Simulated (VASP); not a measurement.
# TePb2S (Cm) in VASP: single point with LDA

Aim: the single point of TePb2S with LDA.

All numbers are computed with VASP 6.6.1; they aren't measurements. Logs are shortened: lines on timing, memory, paths and dates and some standing lists are left out, and cuts for length are marked.

### Step 1. The cell of the first run

It takes space group Cm (No. 8, monoclinic). The conventional cell has a = 7.487 Å, b = 4.323 Å, c = 7.469 Å, α = 90.00°, β = 109.52°, γ = 90.00°. Te (site symmetry m) has 6 Pb at 3.11 to 3.25 Å and 6 S at 4.18 to 4.45 Å and 6 Te at 4.32 Å within 4.5 Å. Pb (site symmetry m) has 3 S at 2.96 to 3.05 Å and 3 Te at 3.16 to 3.25 Å and 12 Pb at 3.97 to 4.67 Å within 4.7 Å. Within 3.7 Å of Pb (site symmetry m) lie 3 S at 2.82 to 2.92 Å and 3 Te at 3.11 to 3.20 Å. Within 3.7 Å of S (site symmetry m) lie 6 Pb at 2.82 to 3.05 Å.

### Step 2. Single point, LDA

INCAR reads:

```
SYSTEM = TePb2S
PREC = Accurate ; ENCUT = 500
EDIFF = 1E-6 ; ISMEAR = 0
SIGMA = 0.05 ; LREAL = .False.
LASPH = .True. ; NELM = 120
ALGO = Normal ; ISIF = 2
LWAVE = .False. ; LCHARG = .True.
GGA = CA ; LELF = .True.
LVHAR = .True. ; NBANDS = 28
GGA_COMPAT = .False.
```

KPOINTS reads:

```
regular mesh
0
Gamma
  9 9 9
  0 0 0
```

POSCAR reads:

```
TePb2S
1.0
    2.1613616598      1.2478627361      7.0396532583
   -2.1613616598      1.2478627361      7.0396532583
    0.0000000000     -2.4957254723      7.0396532583
Te Pb S
1 2 1
Direct
    0.5016978801      0.5016978801      0.5016978801
    0.7513312375      0.7513312375      0.7206788277
    0.2485719488      0.2485719488      0.2792243586
   -0.0061319308     -0.0061319308     -0.0061319308
```

Potentials or basis: VASP PAW LDA potentials, release 64 (Te, Pb_d, S).

Started as:

```console
> cat potpaw_LDA.64/Te/POTCAR potpaw_LDA.64/Pb_d/POTCAR potpaw_LDA.64/S/POTCAR > POTCAR
> mpirun -np 1 vasp_std > vasp.out
```

OUTCAR:

```text
SYSTEM = TePb2S
   PREC = Accurate
   ENCUT = 500
   EDIFF = 1E-6
   ISMEAR = 0
   LREAL = .False.
   LASPH = .True.
   NELM = 120
   ISIF = 2
   GGA = CA

 ion  position               nearest neighbor table
   1  0.502  0.502  0.502-   3 3.11   3 3.11   2 3.16   2 3.16   3 3.20   2 3.25
   2  0.751  0.751  0.721-   4 2.96   4 3.05   4 3.05   1 3.16   1 3.16   1 3.25   3 3.97   3 3.97
                             3 4.11
   3  0.249  0.249  0.279-   4 2.82   4 2.92   4 2.92   1 3.11   1 3.11   1 3.20   2 3.97   2 3.97
                             2 4.11
   4  0.994  0.994  0.994-   3 2.82   3 2.92   3 2.92   2 2.96   2 3.05   2 3.05

  LATTYP: Found a trigonal (rhomboedric) cell.
 ALAT       =     7.4689600099
 COS(alpha) =     0.8325193592

  Lattice vectors:

 A1 = (   2.1613616598,   1.2478627361,   7.0396532583)
 A2 = (  -2.1613616598,   1.2478627361,   7.0396532583)
 A3 = (   0.0000000000,  -2.4957254723,   7.0396532583)

Analysis of symmetry for initial positions (statically):
=====================================================================
 Subroutine PRICEL returns:
 Original cell was already a primitive cell.

 Routine SETGRP: Setting up the symmetry group for a
 trigonal (rhombohedral) supercell.

 Subroutine GETGRP returns: Found  2 space group operations
 (whereof  2 operations were pure point group operations)
 out of a pool of 12 trial point group operations.

The static configuration has the point symmetry C_1h.

Analysis of symmetry for dynamics (positions and initial velocities):
=====================================================================
 Subroutine PRICEL returns:
 Original cell was already a primitive cell.

 Routine SETGRP: Setting up the symmetry group for a
 trigonal (rhombohedral) supercell.

 Subroutine GETGRP returns: Found  2 space group operations
 (whereof  2 operations were pure point group operations)
 out of a pool of 12 trial point group operations.

The dynamic configuration has the point symmetry C_1h.

 Subroutine INISYM returns: Found  2 space group operations
 (whereof  2 operations are pure point group operations),
 and found     1 'primitive' translations

----------------------------------------------------------------------------------------

                                     Primitive cell

  volume of cell :     113.9192

  direct lattice vectors                    reciprocal lattice vectors
     2.161361660  1.247862736  7.039653258     0.231335648  0.133561699  0.047350817
    -2.161361660  1.247862736  7.039653258    -0.231335648  0.133561699  0.047350817
     0.000000000 -2.495725472  7.039653258     0.000000000 -0.267123397  0.047350817

  length of vectors
     7.468960010  7.468960010  7.468960010     0.271287687  0.271287687  0.271287687

  position of ions in fractional coordinates (direct lattice)
     0.501697880  0.501697880  0.501697880
     0.751331237  0.751331237  0.720678828
     0.248571949  0.248571949  0.279224359
     0.993868069  0.993868069  0.993868069

  ion indices of the primitive-cell ions
   primitive index   ion index
                 1           1
                 2           2
                 3           3
                 4           4

----------------------------------------------------------------------------------------

 KPOINTS: regular mesh

Automatic generation of k-mesh.
 Grid dimensions read from file:
 generate k-points for:    9    9    9

 Generating k-lattice:

  Cartesian coordinates                     Fractional coordinates (reciprocal lattice)
     0.025703961  0.014840189  0.005261202     0.111111111  0.000000000  0.000000000
    -0.025703961  0.014840189  0.005261202     0.000000000  0.111111111  0.000000000
     0.000000000 -0.029680377  0.005261202     0.000000000  0.000000000  0.111111111

  Length of vectors
     0.030143076  0.030143076  0.030143076

  Shift w.r.t. Gamma in fractional coordinates (k-lattice)
     0.000000000  0.000000000  0.000000000

 Subroutine IBZKPT returns following result:
 ===========================================

 Found    205 irreducible k-points:

 Following reciprocal coordinates:
            Coordinates               Weight
  0.000000  0.000000  0.000000      1.000000
  0.111111 -0.000000  0.000000      4.000000
  0.000000  0.000000  0.111111      2.000000
  0.222222 -0.000000  0.000000      4.000000
  0.000000  0.000000  0.222222      2.000000
  0.333333  0.000000  0.000000      4.000000
[... 16 lines left out ...]
  0.111111 -0.000000 -0.444444      4.000000
 -0.333333  0.111111 -0.000000      4.000000
 [... further k-points ...]
   k-points           NKPTS =    205   k-points in BZ     NKDIM =    205   number of bands    NBANDS=     28
   number of dos      NEDOS =    301   number of ions     NIONS =      4
   total plane-waves  NPLWV = 157464
   dimension x,y,z NGX =    54 NGY =   54 NGZ =   54
   dimension x,y,z NGXF=   108 NGYF=  108 NGZF=  108
   ions per type =               1   2   1
   NGX,Y,Z   is equivalent  to a cutoff of  12.02, 12.02, 12.02 a.u.
   NGXF,Y,Z  is equivalent  to a cutoff of  24.04, 24.04, 24.04 a.u.
 SYSTEM =  TePb2S
   PREC   = accura    normal or accurate (medium, high low for compatibility)
   ISTART =      0    job   : 0-new  1-cont  2-samecut
   ICHARG =      2    charge: 1-file 2-atom 10-const
   ISPIN  =      1    spin polarized calculation?
   LNONCOLLINEAR =      F non collinear calculations
   LSORBIT =      F    spin-orbit coupling
   LASPH  =      T    aspherical Exc in radial PAW
   ENCUT  =  500.0 eV  36.75 Ry    6.06 a.u.  13.62 13.62 13.62*2*pi/ulx,y,z
   NELM   =    120;   NELMIN=  2; NELMDL= -5     # of ELM steps
   EDIFF  = 0.1E-05   stopping-criterion for ELM
   LREAL  =      F    real-space projection
[... 7 lines left out ...]
   TEBEG  =    0.0;   TEEND  =   0.0 temperature during run
   PSTRESS=    0.0 pullay stress
   NELECT =      40.0000    total number of electrons
   NUPDOWN=      -1.0000    fix difference up-down
   EMIN   =  10.00;   EMAX   =-10.00  energy-range for DOS
   EFERMI =   0.00;   METHOD = LEGACY
   ISMEAR =     0;   SIGMA  =   0.05  broadening in eV -4-tet -1-fermi 0-gaus
   EFERMI_NEDOS =   21; number of points for ismear=-14 and -15
   IALGO  =     38    algorithm
   IMIX   =      4    mixing-type and parameters
     AMIX     =   0.40;   BMIX     =  1.00
     AMIX_MAG =   1.60;   BMIX_MAG =  1.00
  volume/ion in A,a.u.               =      28.48       192.19
  Fermi-wavevector in a.u.,A,eV,Ry     =   1.154948  2.182536 18.148889  1.333906
  Thomas-Fermi vector in A             =   2.291581
   LORBIT       =      0    0 simple, 1 ext, 2 COOP (PROOUT), +10 PAW based schemes
   GGA     = CA    functional components
   LHFCALC =     F    Hartree Fock is set to
   AEXX    =    0.0000 exact exchange contribution
   IVDW    =     0    specifies the selected vdW correction
   LEPSILON=     F    determine dielectric tensor
   LRPA    =     F    only Hartree local field effects (RPA)
 non-spin polarized calculation
 Gauss-broadening in eV      SIGMA  =   0.05
  energy-cutoff  :      500.00
  volume of cell :      113.92
 maximum number of plane-waves:      2917
   NGX = 27   NGY = 27   NGZ = 27

 number of electron      39.9999998 magnetization

 Free energy of the ion-electron system (eV)
  ---------------------------------------------------
  ext. energy  EPLUGINS =         0.00000000
  ---------------------------------------------------
  free energy    TOTEN  =       -18.64559409 eV

  energy without entropy =      -18.64559409  energy(sigma->0) =      -18.64559409

 E-fermi :   6.2977     XC(G=0): -10.0005

 val. band max:        6.0791161255   @ k =   0.0000   0.0000   0.0000
 cond. band min:       6.5910428145   @ k =   0.4444  -0.1111   0.4444
 fundamental gap:      0.5119266890
 Fermi energy:         6.2977050870

 k-point     1 :       0.0000    0.0000    0.0000
  band No.  band energies     occupation
      1     -10.7535      2.00000
      2     -10.7531      2.00000
      3     -10.7341      2.00000
      4     -10.7294      2.00000
      5     -10.7248      2.00000
      6     -10.6488      2.00000
[... 20 lines left out ...]
     27      12.1275      0.00000
     28      12.2336      0.00000

 k-point     2 :       0.1111   -0.0000    0.0000
  band No.  band energies     occupation
      1     -10.7591      2.00000
      2     -10.7497      2.00000
      3     -10.7327      2.00000
      4     -10.7297      2.00000
      5     -10.7248      2.00000
      6     -10.6563      2.00000
[... 20 lines left out ...]
     27      11.7978      0.00000
     28      12.5537      0.00000

 k-point     3 :       0.0000    0.0000    0.1111
  band No.  band energies     occupation
      1     -10.7595      2.00000
      2     -10.7498      2.00000
      3     -10.7322      2.00000
      4     -10.7285      2.00000
      5     -10.7264      2.00000
      6     -10.6563      2.00000
[... 20 lines left out ...]
     27      11.8061      0.00000
     28      12.5274      0.00000

 k-point     4 :       0.2222   -0.0000    0.0000
  band No.  band energies     occupation
      1     -10.7757      2.00000
      2     -10.7433      2.00000
      3     -10.7355      2.00000
      4     -10.7236      2.00000
      5     -10.7214      2.00000
      6     -10.6756      2.00000
[... 20 lines left out ...]
     27      11.4317      0.00000
     28      13.3969      0.00000

 k-point     5 :       0.0000    0.0000    0.2222
  band No.  band energies     occupation
      1     -10.7764      2.00000
      2     -10.7447      2.00000
      3     -10.7341      2.00000
      4     -10.7230      2.00000
      5     -10.7223      2.00000
      6     -10.6753      2.00000
[... 20 lines left out ...]
     27      11.4254      0.00000
     28      13.2394      0.00000

 k-point     6 :       0.3333    0.0000    0.0000
  band No.  band energies     occupation
      1     -10.7949      2.00000
      2     -10.7421      2.00000
      3     -10.7390      2.00000
      4     -10.7163      2.00000
      5     -10.7119      2.00000
      6     -10.6970      2.00000
[... 463 lines left out ...]
      5     -10.7058      2.00000
      6     -10.7004      2.00000
[... 20 lines left out ...]
     27      11.9022      0.00000
     28      12.7333      0.00000

 k-point    22 :       0.4444   -0.0000   -0.1111
  band No.  band energies     occupation
      1     -10.8065      2.00000
      2     -10.7522      2.00000
      3     -10.7391      2.00000
      4     -10.7134      2.00000
      5     -10.7053      2.00000
      6     -10.7008      2.00000
[... 20 lines left out ...]
     27      11.9491      0.00000
     28      12.7187      0.00000

 k-point    23 :       0.1111   -0.0000   -0.4444
  band No.  band energies     occupation
      1     -10.8081      2.00000
      2     -10.7525      2.00000
      3     -10.7390      2.00000
      4     -10.7103      2.00000
      5     -10.7065      2.00000
      6     -10.7021      2.00000
[... 20 lines left out ...]
     27      11.9665      0.00000
     28      12.5790      0.00000

 k-point    24 :      -0.3333    0.1111   -0.0000
  band No.  band energies     occupation
      1     -10.8032      2.00000
      2     -10.7476      2.00000
      3     -10.7379      2.00000
      4     -10.7162      2.00000
      5     -10.7076      2.00000
      6     -10.6957      2.00000
[... 20 lines left out ...]
     27      11.9455      0.00000
     28      12.7209      0.00000

 [... further k-points ...]
[... 5 lines left out ...]
  --------------------------------------------------------------------------------------
  -------------------------------------------------------------------------------------
  Total        0.3004052      0.1056158      0.1339129      0.0000000      0.0309282      0.0000000
  in kB        4.2249469      1.4853977      1.8833726      0.0000000      0.4349798      0.0000000
  external PRESSURE =       2.5312391 kB  Pullay stress =       0.0000000 kB

 VOLUME and BASIS-vectors are now :
 -----------------------------------------------------------------------------
  energy-cutoff  :      500.00
  volume of cell :      113.92
      direct lattice vectors                 reciprocal lattice vectors
     2.161361660  1.247862736  7.039653258     0.231335648  0.133561699  0.047350817
    -2.161361660  1.247862736  7.039653258    -0.231335648  0.133561699  0.047350817
     0.000000000 -2.495725472  7.039653258     0.000000000 -0.267123397  0.047350817

 POSITION                                       TOTAL-FORCE (eV/Angst)
 -----------------------------------------------------------------------------------
      0.00000     -0.00000     10.59534         0.000000     -0.008605     -0.486048
      0.00000      0.07650     15.65155         0.000000     -0.164843      0.034968
      0.00000     -0.07650      5.46536         0.000000      0.238713      0.002953
      0.00000     -0.00000     20.98946         0.000000     -0.065265      0.448126
 -----------------------------------------------------------------------------------
    total drift:                                0.000000     -0.000132     -0.000557

  FREE ENERGIE OF THE ION-ELECTRON SYSTEM (eV)
  ---------------------------------------------------
  free  energy   TOTEN  =       -18.6455940901 eV

  energy  without entropy=      -18.6455940901  energy(sigma->0) =      -18.64559409
```

Run time: 9.9 min. Hardware: 1 thread of Intel Xeon 6975P-C (Granite Rapids), shared host; peak memory 0.73 GiB.

What came out:

| Property | Result |
| --- | --- |
| Free energy | -18.6456 eV |
| Pressure | 0.3 GPa |
| Largest force | 0.486 eV/Å |
| Band gap on the k mesh | 0.51 eV (least direct gap 0.52 eV) |

Forces on the atoms (eV/Å):
```
Te   0.000 -0.009 -0.486
Pb   0.000 -0.165  0.035
Pb   0.000  0.239  0.003
S    0.000 -0.065  0.448
```

Levels at points of the mesh, in eV from the valence-band top:
| k point | band 18 | band 19 | band 20 | band 21 | band 22 | band 23 |
| --- | --- | --- | --- | --- | --- | --- |
| (0.00, 0.00, 0.00) | -0.97 | -0.76 | 0.00 | 0.52 | 1.36 | 1.44 |

Caveat: spin-orbit coupling is left out, which moves the levels of the heavy elements; an odd mesh through Γ misses points on the zone boundary, where band edges can lie.
